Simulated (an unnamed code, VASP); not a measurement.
## Ag in VASP and in the unnamed code

```
CELL_PARAMETERS angstrom
0.00000 2.00457 2.00457
2.00457 0.00000 2.00457
2.00457 2.00457 0.00000
ATOMIC_POSITIONS crystal
Ag 0.00000 0.00000 0.00000
```

Alike in both runs: task relaxation of cell and atoms; functional LDA; k mesh 16 × 16 × 16; occupations gaussian, width 0.1 eV; no spin polarisation.

|  | VASP | unnamed code |
| --- | --- | --- |
| version | VASP 6.6.1 | unnamed code |
| potentials or method | VASP PAW LDA potentials, release 64 (Ag), cutoff 600 eV | scalar-relativistic, plane waves, PAW |
| valence electrons in the cell | 11 | 19 |

|  | VASP | unnamed code | unnamed code less VASP |
| --- | --- | --- | --- |
| gap on the k mesh at the Fermi level, each at its own relaxed structure (eV) | none | none | - |
| relaxed volume (Å³/atom) | 16.03 | 16.02 | -0.014 |
| relaxed cell length with the largest relative difference (Å) | 2.830 | 2.830 | -0.0008 |

LDA's correlation is that of Perdew and Zunger in VASP and of Perdew and Wang (1992) in the unnamed code. A gap of «none» marks a metal or a gap that the smearing closes. VASP's potentials hold 11 valence electrons a cell and the unnamed code's 19, so a difference there can come from the potentials and not from the codes.

Cost of the runs:

- unnamed code: 3 s of wall time on 4 threads of an Arm Neoverse V2, started by `dft run input.yaml --threads 4 --pin off --max-ram 10240MiB --backend cpu --events-out ev --progress --plain --runs-dir out`.

Each run was timed once on a shared host, so it is rough. The unnamed code's time covers its whole relaxation, of 4 steps. The unnamed code was a development build.
